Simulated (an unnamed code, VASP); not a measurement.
InPd in VASP and in the unnamed code

Contents of INCAR:

```
  ALGO = Fast
  EDIFF = 1E-7
  ENCUT = 520
  GGA = PE
  ISIF = 2
  ISMEAR = 0
  LASPH = True
  LCHARG = False
  LREAL = False
  LWAVE = False
  NBANDS = 18
  NELM = 100
  PREC = Accurate
  SIGMA = 0.15
```

Contents of KPOINTS:

```
k-points
0
Gamma
  14 14 14
```

Contents of POSCAR:

```
InPd
1.0
    3.2280856910      0.0000000000      0.0000000000
    0.0000000000      3.2280856910      0.0000000000
    0.0000000000      0.0000000000      3.4596194059
In Pd
1 1
Direct
   -0.0269202079      0.0000000000      0.0000000000
    0.5290445821      0.5000000000      0.5000000000
```

Input for the unnamed code:

```yaml
crystal:
  lattice:
    - [3.228085691, 0.0, 0.0]
    - [0.0, 3.228085691, 0.0]
    - [0.0, 0.0, 3.4596194059]
  atoms:
    - { symbol: In, position: [-0.0269202079, 0.0, 0.0] }
    - { symbol: Pd, position: [0.5290445821, 0.5, 0.5] }
basis:
  ecutwfc: 420
kpoints:
  mp_grid: { grid: [14, 14, 14] }
hamiltonian:
  xc: pbe
scf:
  occupations: { method: gaussian, width: 0.15 }
output:
  forces: true
  stress: true
  eigenvalues: true
```

Change from the starting cell: mode 4 frozen in at -0.096 Å, strain +e along z and -e/2 along x and y +0.0467.

Alike in both runs: task single point; functional PBE; k mesh 14 × 14 × 14; occupations gaussian, width 0.15 eV; no spin polarisation.

|  | VASP | unnamed code |
| --- | --- | --- |
| version | VASP 6.6.1 | unnamed code |
| potentials or method | VASP PAW PBE potentials, release 64 (In_d, Pd) | scalar-relativistic, plane waves, PAW |
| plane-wave cutoff (eV) | 520 | 420 |
| valence electrons in the cell | 23 | 31 |

VASP gave:

```
gap on the k mesh at the Fermi level (eV)                     : none
pressure (GPa)                                                : 1.6
traceless stress, the component that is largest in VASP (GPa) : 0.85
rms of the force components (eV/Å)                            : 0.347
```

Q: Which values does the unnamed code return?

A: gap on the k mesh at the Fermi level (eV): none; pressure (GPa): 1.5; traceless stress, the component that is largest in VASP (GPa): 0.85; rms of the force components (eV/Å): 0.344.

Atom by atom the forces differ by 0.004 eV/Å (rms over components). A gap of «none» marks a metal or a gap that the smearing closes. VASP's potentials hold 23 valence electrons a cell and the unnamed code's 31, so a difference there can come from the potentials and not from the codes.

Time and hardware:

|  | VASP | unnamed code |
| --- | --- | --- |
| wall time | not given | 14 s |
| run on | 1 core | 1 thread |
| processor | Intel Xeon Platinum 8259CL (Skylake/Cascade Lake) | Intel Xeon 6975P-C (Granite Rapids) |
| launch command | `mpirun -np 1 vasp_std > vasp.out` | `dft run input.yaml --threads 1 --pin off --max-ram 2048MiB --backend cpu --events-out ev --progress --plain --runs-dir out` |

Each time is that of a single run on a shared host, so it is rough. A time includes anything else that the run computed. The unnamed code was a development build. These times show the scale of the cost.
